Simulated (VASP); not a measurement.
Input of a VASP 6.6.1 run:

The input INCAR:

```
SYSTEM = Ni
  PREC = Accurate
  ENCUT = 520
  EDIFF = 1E-6
  ISMEAR = -1
  SIGMA = 0.1
  LREAL = .FALSE.
  LASPH = .TRUE.
  NELM = 60
  ALGO = Normal
  ISIF = 2
  LWAVE = .FALSE.
  LCHARG = .FALSE.
  GGA = RE
  NBANDS = 11
```

The input KPOINTS:

```
regular mesh
0
G
  25 25 25
  0 0 0
```

Contents of POSCAR:

```
Ni
1.0
    0.0000000000      1.7207211455      1.7207211455
    1.7207211455      0.0000000000      1.7207211455
    1.7207211455      1.7207211455      0.0000000000
Ni
1
Direct
    0.0000000000      0.0000000000      0.0000000000
```

Potentials or basis: VASP PAW PBE potentials, release 64 (Ni).

Launch:

```console
$ cat potpaw_PBE.64/Ni/POTCAR > POTCAR
$ mpirun -np 1 vasp_std > vasp.out
```

Estimate the band gap on the k mesh.

zero (band 5 reaches 10.45 eV, above the bottom of band 6 at 9.38 eV).

What does it give for the pressure?

19.1 GPa.

Caveat: the PAW data sets were made with another functional, which shifts forces and pressure a little; the run has no spin polarisation. Spin polarisation is off, so any magnetic state and its effect on volume and gap are missing.

The revPBE single point behind this took 30 s on one MPI rank of Intel Xeon Platinum 8375C (Ice Lake). The host was shared with other jobs.
